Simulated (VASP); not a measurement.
# SrO (Fm-3m) in VASP: a series of runs

Runs on SrO. Level: LDA. Tasks: single point.

Everything below comes from runs of VASP 6.6.1. Logs are shortened: lines on timing, memory, paths and dates and some standing lists are left out, and cuts for length are marked.

**1. The cell of the first run**

The structure is cubic, space group Fm-3m (No. 225). Conventional cell: a = 5.065 Å, b = 5.065 Å, c = 5.065 Å, α = 90.00°, β = 90.00°, γ = 90.00°. Sr (site symmetry m-3m) has 6 O at 2.53 Å within 3.3 Å. O (site symmetry m-3m) has 6 Sr at 2.53 Å within 3.3 Å.

**2. Single point, LDA**

INCAR

```
PREC = Accurate
ENCUT = 600
EDIFF = 1E-6
ISMEAR = 0
SIGMA = 0.01
LREAL = False
LASPH = True
NELM = 120
ALGO = Normal
ISIF = 2
LWAVE = False
LCHARG = True
GGA = CA
LELF = True
LVHAR = True
NBANDS = 15
GGA_COMPAT = False
```

KPOINTS

```
regular mesh
0
Gamma
  8 8 8
```

POSCAR

```
SrO
1.0
    0.0000000000      2.5323443542      2.5323443542
    2.5323443542      0.0000000000      2.5323443542
    2.5323443542      2.5323443542      0.0000000000
Sr O
1 1
Direct
    0.0000000000      0.0000000000      0.0000000000
    0.5000000000      0.5000000000      0.5000000000
```

Potentials or basis: VASP PAW LDA potentials, release 64 (Sr_sv, O).

Started as:

```
$ cat potpaw_LDA.64/Sr_sv/POTCAR potpaw_LDA.64/O/POTCAR > POTCAR
$ mpirun -np 1 vasp_std > vasp.out
```

OUTCAR:

```text
PREC = Accurate
   ENCUT = 600
   EDIFF = 1E-6
   ISMEAR = 0
   LREAL = False
   LASPH = True
   NELM = 120
   ISIF = 2
   GGA = CA

 ion  position               nearest neighbor table
   1  0.000  0.000  0.000-   2 2.53   2 2.53   2 2.53   2 2.53   2 2.53   2 2.53
   2  0.500  0.500  0.500-   1 2.53   1 2.53   1 2.53   1 2.53   1 2.53   1 2.53

  LATTYP: Found a face centered cubic cell.
 ALAT       =     5.0646887084

  Lattice vectors:

 A1 = (   0.0000000000,   2.5323443542,   2.5323443542)
 A2 = (   2.5323443542,   0.0000000000,   2.5323443542)
 A3 = (   2.5323443542,   2.5323443542,   0.0000000000)

Analysis of symmetry for initial positions (statically):
=====================================================================
 Subroutine PRICEL returns:
 Original cell was already a primitive cell.

 Routine SETGRP: Setting up the symmetry group for a
 face centered cubic supercell.

 Subroutine GETGRP returns: Found 48 space group operations
 (whereof 48 operations were pure point group operations)
 out of a pool of 48 trial point group operations.

The static configuration has the point symmetry O_h .

Analysis of symmetry for dynamics (positions and initial velocities):
=====================================================================
 Subroutine PRICEL returns:
 Original cell was already a primitive cell.

 Routine SETGRP: Setting up the symmetry group for a
 face centered cubic supercell.

 Subroutine GETGRP returns: Found 48 space group operations
 (whereof 48 operations were pure point group operations)
 out of a pool of 48 trial point group operations.

The dynamic configuration has the point symmetry O_h .

 Subroutine INISYM returns: Found 48 space group operations
 (whereof 48 operations are pure point group operations),
 and found     1 'primitive' translations

----------------------------------------------------------------------------------------

                                     Primitive cell

  volume of cell :      32.4787

  direct lattice vectors                    reciprocal lattice vectors
     0.000000000  2.532344354  2.532344354    -0.197445501  0.197445501  0.197445501
     2.532344354  0.000000000  2.532344354     0.197445501 -0.197445501  0.197445501
     2.532344354  2.532344354  0.000000000     0.197445501  0.197445501 -0.197445501

  length of vectors
     3.581275730  3.581275730  3.581275730     0.341985640  0.341985640  0.341985640

  position of ions in fractional coordinates (direct lattice)
     0.000000000  0.000000000  0.000000000
     0.500000000  0.500000000  0.500000000

  ion indices of the primitive-cell ions
   primitive index   ion index
                 1           1
                 2           2

----------------------------------------------------------------------------------------

 KPOINTS: regular mesh

Automatic generation of k-mesh.
 Grid dimensions read from file:
 generate k-points for:    8    8    8

 Generating k-lattice:

  Cartesian coordinates                     Fractional coordinates (reciprocal lattice)
    -0.024680688  0.024680688  0.024680688     0.125000000  0.000000000  0.000000000
     0.024680688 -0.024680688  0.024680688     0.000000000  0.125000000  0.000000000
     0.024680688  0.024680688 -0.024680688     0.000000000  0.000000000  0.125000000

  Length of vectors
     0.042748205  0.042748205  0.042748205

  Shift w.r.t. Gamma in fractional coordinates (k-lattice)
     0.000000000  0.000000000  0.000000000

 Subroutine IBZKPT returns following result:
 ===========================================

 Found     29 irreducible k-points:

 Following reciprocal coordinates:
            Coordinates               Weight
  0.000000  0.000000  0.000000      1.000000
  0.125000  0.000000  0.000000      8.000000
  0.250000  0.000000  0.000000      8.000000
  0.375000  0.000000  0.000000      8.000000
  0.500000  0.000000  0.000000      4.000000
  0.125000  0.125000  0.000000      6.000000
[... 16 lines left out ...]
  0.500000  0.250000  0.125000     48.000000
 -0.375000  0.250000  0.125000     24.000000
 [... further k-points ...]
   k-points           NKPTS =     29   k-points in BZ     NKDIM =     29   number of bands    NBANDS=     15
   number of dos      NEDOS =    301   number of ions     NIONS =      2
   total plane-waves  NPLWV =  27000
   dimension x,y,z NGX =    30 NGY =   30 NGZ =   30
   dimension x,y,z NGXF=    60 NGYF=   60 NGZF=   60
   ions per type =               1   1
   NGX,Y,Z   is equivalent  to a cutoff of  13.93, 13.93, 13.93 a.u.
   NGXF,Y,Z  is equivalent  to a cutoff of  27.85, 27.85, 27.85 a.u.
 SYSTEM =  unknown system
   PREC   = accura    normal or accurate (medium, high low for compatibility)
   ISTART =      0    job   : 0-new  1-cont  2-samecut
   ICHARG =      2    charge: 1-file 2-atom 10-const
   ISPIN  =      1    spin polarized calculation?
   LNONCOLLINEAR =      F non collinear calculations
   LSORBIT =      F    spin-orbit coupling
   LASPH  =      T    aspherical Exc in radial PAW
   ENCUT  =  600.0 eV  44.10 Ry    6.64 a.u.   7.15  7.15  7.15*2*pi/ulx,y,z
   NELM   =    120;   NELMIN=  2; NELMDL= -5     # of ELM steps
   EDIFF  = 0.1E-05   stopping-criterion for ELM
   LREAL  =      F    real-space projection
   EDIFFG = 0.1E-04   stopping-criterion for IOM
   NSW    =      0    number of steps for IOM
   IBRION =     -1    ionic relax: 0-MD 1-quasi-New 2-CG
   NFREE  =      0    steps in history (QN), initial steepest desc. (CG)
   ISIF   =      2    stress and relaxation
   ISYM   =      2    0-nonsym 1-usesym 2-fastsym
   POTIM  = 0.5000    time-step for ionic-motion
   TEBEG  =    0.0;   TEEND  =   0.0 temperature during run
   PSTRESS=    0.0 pullay stress
   NELECT =      16.0000    total number of electrons
   NUPDOWN=      -1.0000    fix difference up-down
   EMIN   =  10.00;   EMAX   =-10.00  energy-range for DOS
   EFERMI =   0.00;   METHOD = LEGACY
   ISMEAR =     0;   SIGMA  =   0.01  broadening in eV -4-tet -1-fermi 0-gaus
   EFERMI_NEDOS =   21; number of points for ismear=-14 and -15
   IALGO  =     38    algorithm
   IMIX   =      4    mixing-type and parameters
     AMIX     =   0.40;   BMIX     =  1.00
     AMIX_MAG =   1.60;   BMIX_MAG =  1.00
  volume/ion in A,a.u.               =      16.24       109.59
  Fermi-wavevector in a.u.,A,eV,Ry     =   1.292951  2.443323 22.745162  1.671722
  Thomas-Fermi vector in A             =   2.424627
   LORBIT       =      0    0 simple, 1 ext, 2 COOP (PROOUT), +10 PAW based schemes
   GGA     = CA    functional components
   LHFCALC =     F    Hartree Fock is set to
   AEXX    =    0.0000 exact exchange contribution
   IVDW    =     0    specifies the selected vdW correction
   LEPSILON=     F    determine dielectric tensor
   LRPA    =     F    only Hartree local field effects (RPA)
 non-spin polarized calculation
 Gauss-broadening in eV      SIGMA  =   0.01
  energy-cutoff  :      600.00
  volume of cell :       32.48
 maximum number of plane-waves:      1106
 NGX is ok and might be reduce to    30

 number of electron      15.9999999 magnetization

 Free energy of the ion-electron system (eV)
  ---------------------------------------------------
  ext. energy  EPLUGINS =         0.00000000
  ---------------------------------------------------
  free energy    TOTEN  =       -13.38882417 eV

  energy without entropy =      -13.38882417  energy(sigma->0) =      -13.38882417

 E-fermi :   1.6249     XC(G=0): -10.7424

 val. band max:        1.5692011635   @ k =   0.0000   0.0000   0.0000
 cond. band min:       4.6305221280   @ k =   0.5000   0.5000   0.0000
 fundamental gap:      3.0613209645
 Fermi energy:         1.6248502708

 k-point     1 :       0.0000    0.0000    0.0000
  band No.  band energies     occupation
      1     -30.3668      2.00000
      2     -13.2488      2.00000
      3     -12.0396      2.00000
      4     -12.0396      2.00000
      5     -12.0396      2.00000
      6       1.5692      2.00000
      7       1.5692      2.00000
      8       1.5692      2.00000
      9       5.7005      0.00000
     10       7.7675      0.00000
     11       7.7675      0.00000
     12       7.7675      0.00000
     13      10.0985      0.00000
     14      10.0985      0.00000
     15      14.2177      0.00000

 k-point     2 :       0.1250    0.0000    0.0000
  band No.  band energies     occupation
      1     -30.3414      2.00000
      2     -13.6609      2.00000
      3     -12.0538      2.00000
      4     -12.0538      2.00000
      5     -11.6864      2.00000
      6       1.0844      2.00000
      7       1.3494      2.00000
      8       1.3494      2.00000
      9       6.4258      0.00000
     10       7.6055      0.00000
     11       8.0948      0.00000
     12       8.0948      0.00000
     13      10.5445      0.00000
     14      10.5445      0.00000
     15      15.2902      0.00000

 k-point     3 :       0.2500    0.0000    0.0000
  band No.  band energies     occupation
      1     -30.2792      2.00000
      2     -14.3072      2.00000
      3     -12.0874      2.00000
      4     -12.0874      2.00000
      5     -11.1829      2.00000
      6       0.1983      2.00000
      7       0.8791      2.00000
      8       0.8791      2.00000
      9       7.5682      0.00000
     10       7.9920      0.00000
     11       8.9868      0.00000
     12       8.9868      0.00000
     13      11.6516      0.00000
     14      11.6516      0.00000
     15      17.4904      0.00000

 k-point     4 :       0.3750    0.0000    0.0000
  band No.  band energies     occupation
      1     -30.2158      2.00000
      2     -14.7919      2.00000
      3     -12.1203      2.00000
      4     -12.1203      2.00000
      5     -10.8411      2.00000
      6      -0.5044      2.00000
      7       0.4708      2.00000
      8       0.4708      2.00000
      9       7.9364      0.00000
     10       9.5293      0.00000
     11      10.0894      0.00000
     12      10.0894      0.00000
     13      13.0207      0.00000
     14      13.0207      0.00000
     15      17.5716      0.00000
[... 307 lines left out ...]
 k-point    22 :       0.3750    0.2500    0.1250
  band No.  band energies     occupation
      1     -30.2340      2.00000
      2     -14.3387      2.00000
      3     -12.3553      2.00000
      4     -12.1596      2.00000
      5     -11.2351      2.00000
      6       0.0044      2.00000
      7       0.8066      2.00000
      8       1.2951      2.00000
      9       6.5398      0.00000
     10       8.3134      0.00000
     11       9.9277      0.00000
     12      10.3477      0.00000
     13      11.8171      0.00000
     14      12.6939      0.00000
     15      18.5298      0.00000

 k-point    23 :       0.5000    0.2500    0.1250
  band No.  band energies     occupation
      1     -30.1838      2.00000
      2     -14.5355      2.00000
      3     -12.4837      2.00000
      4     -12.2499      2.00000
      5     -11.1599      2.00000
      6      -0.0635      2.00000
      7       0.5563      2.00000
      8       1.0401      2.00000
      9       7.0939      0.00000
     10       8.9060      0.00000
     11      10.7595      0.00000
     12      10.8517      0.00000
     13      13.0314      0.00000
     14      14.0078      0.00000
     15      16.1995      0.00000

 k-point    24 :      -0.3750    0.2500    0.1250
  band No.  band energies     occupation
      1     -30.1627      2.00000
      2     -14.6139      2.00000
      3     -12.5111      2.00000
      4     -12.3167      2.00000
      5     -11.1286      2.00000
      6      -0.1097      2.00000
      7       0.6486      2.00000
      8       0.7516      2.00000
      9       7.9833      0.00000
     10       8.3514      0.00000
     11      11.2246      0.00000
     12      11.3167      0.00000
     13      13.6072      0.00000
     14      14.9074      0.00000
     15      15.2671      0.00000

 [... further k-points ...]
[... 5 lines left out ...]
  --------------------------------------------------------------------------------------
  -------------------------------------------------------------------------------------
  Total        0.1427976      0.1427976      0.1427976     -0.0000000     -0.0000000     -0.0000000
  in kB        7.0442253      7.0442253      7.0442253     -0.0000000     -0.0000000     -0.0000000
  external PRESSURE =       7.0442253 kB  Pullay stress =       0.0000000 kB

 VOLUME and BASIS-vectors are now :
 -----------------------------------------------------------------------------
  energy-cutoff  :      600.00
  volume of cell :       32.48
      direct lattice vectors                 reciprocal lattice vectors
     0.000000000  2.532344354  2.532344354    -0.197445501  0.197445501  0.197445501
     2.532344354  0.000000000  2.532344354     0.197445501 -0.197445501  0.197445501
     2.532344354  2.532344354  0.000000000     0.197445501  0.197445501 -0.197445501

 POSITION                                       TOTAL-FORCE (eV/Angst)
 -----------------------------------------------------------------------------------
      0.00000      0.00000      0.00000         0.000000      0.000000      0.000000
      2.53234      2.53234      2.53234         0.000000      0.000000     -0.000000
 -----------------------------------------------------------------------------------
    total drift:                                0.000000      0.000000      0.000000

  FREE ENERGIE OF THE ION-ELECTRON SYSTEM (eV)
  ---------------------------------------------------
  free  energy   TOTEN  =       -13.3888241671 eV

  energy  without entropy=      -13.3888241671  energy(sigma->0) =      -13.38882417
```

It took 34 s on 1 thread of Intel Xeon 8481C, shared host; peak memory 0.16 GiB.

What came out:

```
Free energy            : -13.3888 eV
Pressure               : 0.7 GPa
Band gap on the k mesh : 3.06 eV (least direct gap 3.11 eV)
```

A k mesh can miss the band edges.

**3. Single point, LDA**

INCAR is that of step 2.

KPOINTS is that of step 2.

POSCAR

```
SrO
1.0
    0.0000000000      2.5323443572      2.5323443572
    2.5323443572      0.0000000000      2.5323443572
    2.5323443572      2.5323443572      0.0000000000
Sr O
1 1
Direct
    0.0000000000      0.0000000000      0.0000000000
    0.5000000000      0.5000000000      0.5000000000
```

Potentials or basis: VASP PAW LDA potentials, release 64 (Sr_sv, O).

Started as:

```
$ cat potpaw_LDA.64/Sr_sv/POTCAR potpaw_LDA.64/O/POTCAR > POTCAR
$ mpirun -np 1 vasp_std > vasp.out
```

Run time: 37 s. Hardware: 1 thread of Intel Xeon (Emerald Rapids), shared host; peak memory 0.16 GiB.

The run converged. Its results:

| Property | Result |
| --- | --- |
| Free energy | -13.3888 eV |
| Pressure | 0.7 GPa |
| Band gap on the k mesh | 3.06 eV (least direct gap 3.11 eV) |

Levels at points of the mesh, in eV from the valence-band top:
| k point | band 6 | band 7 | band 8 | band 9 | band 10 | band 11 |
| --- | --- | --- | --- | --- | --- | --- |
| (0.00, 0.00, 0.00) | 0.00 | 0.00 | 0.00 | 4.13 | 6.20 | 6.20 |
| (0.50, 0.00, 0.00) | -2.33 | -1.25 | -1.25 | 6.64 | 8.63 | 9.07 |
| (0.50, 0.50, 0.00) | -0.34 | -0.05 | -0.05 | 3.06 | 8.11 | 10.49 |

A k mesh can miss the band edges.

**4. Single point, LDA**

INCAR

```
SYSTEM = SrO
PREC = Accurate
ENCUT = 600
EDIFF = 1E-6
ISMEAR = 0
SIGMA = 0.02
LREAL = .False.
LASPH = .True.
NELM = 120
ALGO = Normal
ISIF = 2
LWAVE = .False.
LCHARG = .False.
GGA = CA
NBANDS = 15
GGA_COMPAT = .False.
```

KPOINTS

```
Automatic mesh
0
Gamma
  6 6 6
  0 0 0
```

POSCAR

```
SrO
1.0
    0.0000000000      2.5323443542      2.5323443542
    2.5323443542      0.0000000000      2.5323443542
    2.5323443542      2.5323443542      0.0000000000
Sr O
1 1
Direct
    0.0000000000      0.0000000000      0.0000000000
    0.5000000000      0.5000000000      0.5000000000
```

Started as:

```
$ cat potpaw_LDA.64/Sr_sv/POTCAR potpaw_LDA.64/O/POTCAR > POTCAR
$ mpirun -np 1 vasp_std > vasp.out
```

Run time: 6.3 s. Hardware: 1 thread of Intel Xeon 8481C, shared host; peak memory 0.15 GiB.

It converged, with:

```
Free energy            : -13.3887 eV
Pressure               : 0.7 GPa
Band gap on the k mesh : 3.06 eV (least direct gap 3.11 eV)
```

Levels at points of the mesh, in eV from the valence-band top:
```tsv
k point	band 4	band 5	band 6	band 7	band 8	band 9	band 10	band 11	band 12	band 13
(0.00, 0.00, 0.00)	-13.61	-13.61	0.00	0.00	0.00	4.13	6.20	6.20	6.20	8.53
(0.50, 0.00, 0.00)	-13.70	-12.29	-2.33	-1.25	-1.25	6.64	8.63	9.07	9.07	12.40
(0.50, 0.50, 0.00)	-14.05	-14.05	-0.34	-0.05	-0.05	3.06	8.11	10.49	10.58	11.52
```
